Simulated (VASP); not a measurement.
Wanted: the native input for a VASP 6.6.1 run.

| Quantity | Value |
| --- | --- |
| Task | single point |
| Functional | PBE |
| Potentials or basis | VASP PAW PBE potentials, release 64 (Al, N) |
| Cutoff | 600 eV |
| k mesh | 4 × 4 × 4 |
| Occupations | gaussian, width 0.2 eV |
| Spin | no spin polarisation |
| Dipole correction | no |
| Further INCAR settings | ALGO = Normal; EDIFF = 1e-06; NBANDS = 20 |

The structure of Al6N lies in POSCAR:

```
Al6N
1.0
    0.0000000000      3.9346665878      3.9346665878
    3.9346665878      0.0000000000      3.9346665878
    3.9346665878      3.9346665878      0.0000000000
Al N
6 1
Direct
    0.2500000000      0.2500000000      0.2500000000
    0.8851272100      0.8851272100      0.8851272100
    0.8851272100      0.8851272100      0.3446183700
    0.8851272100      0.3446183700      0.8851272100
    0.3446183700      0.8851272100      0.8851272100
    0.5000000000      0.5000000000      0.5000000000
    0.7500000000      0.7500000000      0.7500000000
```

The cell was generated, and may not be a known phase.

These files were run (other wordings do the same):

INCAR

```
ALGO = Normal ; EDIFF = 1E-6
ENCUT = 600 ; GGA = PE
GGA_COMPAT = False ; ISIF = 2
ISMEAR = 0 ; LASPH = True
LCHARG = False ; LREAL = False
LWAVE = False ; NBANDS = 20
NELM = 120 ; PREC = Accurate
SIGMA = 0.2
```

KPOINTS

```
k-points
0
Gamma
  4 4 4
```

Potentials or basis: VASP PAW PBE potentials, release 64 (Al, N).

Command:

```sh
$ cat potpaw_PBE.64/Al/POTCAR potpaw_PBE.64/N/POTCAR > POTCAR
$ mpirun -np 1 vasp_std > vasp.out
```

Results of the run:

```yaml
Pressure: 0.5 GPa
Largest_force: 0.004 eV/Å
Band_gap_on_the_k_mesh: zero (an odd number of electrons rules out a gap without spin polarisation)
```

Wall time 42 s on 1 thread of Intel Xeon 8481C, with other jobs on the host, peak memory 0.31 GiB.
